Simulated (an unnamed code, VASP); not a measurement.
## One calculation of Pb, two programs

File INCAR:

```
PREC = Accurate
ENCUT = 400
EDIFF = 1E-6
ISMEAR = 0
SIGMA = 0.1
LREAL = F
LASPH = T
NELM = 120
ALGO = Normal
ISIF = 2
LWAVE = F
LCHARG = F
GGA = PE
NBANDS = 36
GGA_COMPAT = F
```

File KPOINTS:

```
Automatic mesh
0
Gamma
  6 4 6
```

POSCAR

```
Pb
1.0
    5.7907900000      0.0000000000      0.0000000000
    0.0000000000      5.9551200000      0.0000000000
    0.0000000000      0.0000000000      5.4517000000
Pb
4
Direct
    0.4740810000      0.2786270000      0.7524840000
    0.9740810000      0.7213730000      0.7524840000
    0.5259190000      0.7213730000      0.2524840000
    0.0259190000      0.2786270000      0.2524840000
```

Input for the unnamed code:

```yaml
crystal:
  lattice:
    - [5.79079, 0.0, 0.0]
    - [0.0, 5.95512, 0.0]
    - [0.0, 0.0, 5.4517]
  atoms:
    - { symbol: Pb, position: [0.474081, 0.278627, 0.752484] }
    - { symbol: Pb, position: [0.974081, 0.721373, 0.752484] }
    - { symbol: Pb, position: [0.525919, 0.721373, 0.252484] }
    - { symbol: Pb, position: [0.025919, 0.278627, 0.252484] }
basis:
  ecutwfc: 420
  fft_grid_basis: typed
kpoints:
  mp_grid: { grid: [6, 4, 6] }
hamiltonian:
  xc: pbe
  pseudopotentials: { kind: paw }
scf:
  occupations: { method: gaussian, width: 0.1 }
output:
  forces: true
  stress: true
  eigenvalues: true
  bader: true
  write_density: true
  volumetric_format: npy
```

Alike in both runs: task single point; functional PBE; k mesh 6 × 4 × 6; occupations gaussian, width 0.1 eV; no spin polarisation.

|  | VASP | unnamed code |
| --- | --- | --- |
| version | VASP 6.6.1 | unnamed code |
| potentials or method | VASP PAW PBE potentials, release 64 (Pb_d) | scalar-relativistic, plane waves, PAW |
| plane-wave cutoff (eV) | 400 | 420 |
| valence electrons in the cell | 56 | 56 |

```csv
,VASP,unnamed code,unnamed code less VASP
gap on the k mesh at the Fermi level (eV),none,none,-
rms of the force components (eV/Å),0.187,0.187,+0.0005
```

Atom by atom the forces differ by 0.001 eV/Å (rms over components). A gap of «none» marks a metal or a gap that the smearing closes.

Neither program's run includes spin-orbit coupling.

How long it took:

|  | unnamed code | VASP |
| --- | --- | --- |
| wall time | 33 s | not given |
| run on | 2 threads | 1 core |
| processor | Arm Neoverse N1 | virtual AMD Turin |
| launch command | `dft run input.yaml --threads 2 --pin off --max-ram 4096MiB --backend cpu --events-out ev --progress --plain --runs-dir out` | `mpirun -np 1 vasp_std > vasp.out` |

Each run was timed once on a shared host, so it is rough. A run may also have computed things that aren't shown. The unnamed code was a development build.
